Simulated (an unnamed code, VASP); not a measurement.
One calculation of TiO2, two programs

INCAR

```
SYSTEM = TiO2
  PREC = Accurate
  ENCUT = 520
  EDIFF = 1E-8
  ISMEAR = -1
  SIGMA = 0.05
  LREAL = .False.
  LASPH = .True.
  NELM = 80
  ALGO = Normal
  ISIF = 2
  LWAVE = .False.
  LCHARG = .False.
  GGA = PE
  LEFG = .True.
  NBANDS = 33
```

The input KPOINTS:

```
Automatic mesh
0
Gamma
  7 7 10
  0 0 0
```

File POSCAR:

```
TiO2
1.0
    4.5002185834      0.0000000000      0.0000000000
    0.0000000000      4.5002185834      0.0000000000
    0.0000000000      0.0000000000      2.8985952957
Ti O
2 4
Direct
    0.0000000000      0.0000000000      0.0000000000
    0.5000000000      0.5000000000      0.5000000000
    0.3060000000      0.3060000000      0.0000000000
    0.1940000000      0.8060000000      0.5000000000
    0.6940000000      0.6940000000      0.0000000000
    0.8060000000      0.1940000000      0.5000000000
```

Input for the unnamed code:

```yaml
crystal:
  lattice:
    - [4.5002185834, 0.0, 0.0]
    - [0.0, 4.5002185834, 0.0]
    - [0.0, 0.0, 2.8985952957]
  atoms:
    - { symbol: Ti, position: [0.0, 0.0, 0.0] }
    - { symbol: Ti, position: [0.5, 0.5, 0.5] }
    - { symbol: O, position: [0.306, 0.306, 0.0] }
    - { symbol: O, position: [0.194, 0.806, 0.5] }
    - { symbol: O, position: [0.694, 0.694, 0.0] }
    - { symbol: O, position: [0.806, 0.194, 0.5] }
kpoints:
  mp_grid: { grid: [7, 7, 10] }
scf:
  occupations: { method: fermi_dirac, width: 0.05 }
hamiltonian:
  xc: pbe
  pseudopotentials: { kind: paw }
output:
  forces: true
  stress: true
  eigenvalues: true
  efg: { contact_densities: true }
```

Change from the starting cell: volume scaled by 0.94, PAW files.

Alike in both runs: task electric field gradients; functional PBE; k mesh 7 × 7 × 10; occupations fermi-dirac, width 0.05 eV; no spin polarisation.

|  | VASP | unnamed code |
| --- | --- | --- |
| version | VASP 6.6.1 | unnamed code |
| potentials or method | VASP PAW PBE potentials, release 64 (Ti_sv, O) | PAW with the unnamed code's default frozen-core files, scalar-relativistic |
| plane-wave cutoff (eV) | 520 | 420 |
| valence electrons in the cell | 48 | 48 |

The unnamed code gave:

- gap on the k mesh at the Fermi level (eV): 2.09
- pressure (GPa): 23.0
- traceless stress, the component that is largest in VASP (GPa): 2.68
- rms of the force components (eV/Å): 0.283
- size of Vzz on the site where it differs most (V/Å²): 20.6

What did VASP give for the same quantities?

gap on the k mesh at the Fermi level (eV): 2.06; pressure (GPa): 23.8; traceless stress, the component that is largest in VASP (GPa): 2.93; rms of the force components (eV/Å): 0.299; size of Vzz on the site where it differs most (V/Å²): 19.3.

Atom by atom the forces differ by 0.015 eV/Å (rms over components).

How long it took:

|  | unnamed code | VASP |
| --- | --- | --- |
| wall time | 3.3 s | not given |
| run on | 2 threads | 1 core |
| processor | Arm Neoverse V1 | Intel Xeon 6975P-C (Granite Rapids) |
| launch command | `dft run input.yaml --threads 2 --pin off --max-ram 6144MiB --backend cpu --events-out ev --progress --plain --runs-dir out` | `mpirun -np 1 vasp_std > vasp.out` |

Each time is that of a single run on a shared host, so it is rough. A time includes anything else that the run computed. The unnamed code was a development build.
